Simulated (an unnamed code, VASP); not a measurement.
# Two plane-wave programs on As3O2

```
CELL_PARAMETERS angstrom
3.21007 0.00000 0.00000
-1.60504 2.78000 0.00000
0.00000 0.00000 17.79859
ATOMIC_POSITIONS crystal
As 0.33333 0.66667 0.95267
As 0.66667 0.33333 0.45267
As 0.33333 0.66667 0.54733
As 0.66667 0.33333 0.04733
As 0.33333 0.66667 0.75000
As 0.66667 0.33333 0.25000
O 0.33333 0.66667 0.18253
O 0.66667 0.33333 0.68253
O 0.33333 0.66667 0.31747
O 0.66667 0.33333 0.81747
```

Change from the starting cell: species swapped into the B3Ru2 type (P6_3/mmc, No. 194).

Alike in both runs: functional PBE; k mesh 6 × 6 × 1; occupations gaussian, width 0.1 eV; no spin polarisation.

The unnamed code relaxed the structure, and its values are those at the end. VASP's run is a single point on that final structure, the one shown.

|  | VASP | unnamed code |
| --- | --- | --- |
| version | VASP 6.6.1 | unnamed code |
| potentials or method | VASP PAW PBE potentials, release 64 (As, O) | scalar-relativistic, plane waves, PAW |
| plane-wave cutoff (eV) | 520 | 420 |
| valence electrons in the cell | 54 | 114 |

```csv
,VASP,unnamed code,unnamed code less VASP
gap on the k mesh at the Fermi level (eV),none,none,-
pressure (GPa),0.2,0.0,-0.16
rms of the force components (eV/Å),0.042,0.006,-0.0359
```

A gap of «none» marks a metal or a gap that the smearing closes. With one functional, cell and mesh, what is left measures potentials, basis and numerics. VASP's potentials hold 54 valence electrons a cell and the unnamed code's 114, so a difference there can come from the potentials and not from the codes.

The k mesh is coarse, so the values compare programs but aren't converged.

Cost of the runs:

- unnamed code: 165 s of wall time on 1 thread of an Arm Neoverse N1, started by `dft run input.yaml --threads 1 --pin off --max-ram 2560MiB --backend cpu --events-out ev --progress --plain --runs-dir out`.

Each run was timed once on a host shared with other jobs, which can slow it. The unnamed code's time covers its whole relaxation, of 16 steps. The unnamed code was a development build. These times show the scale of the cost.
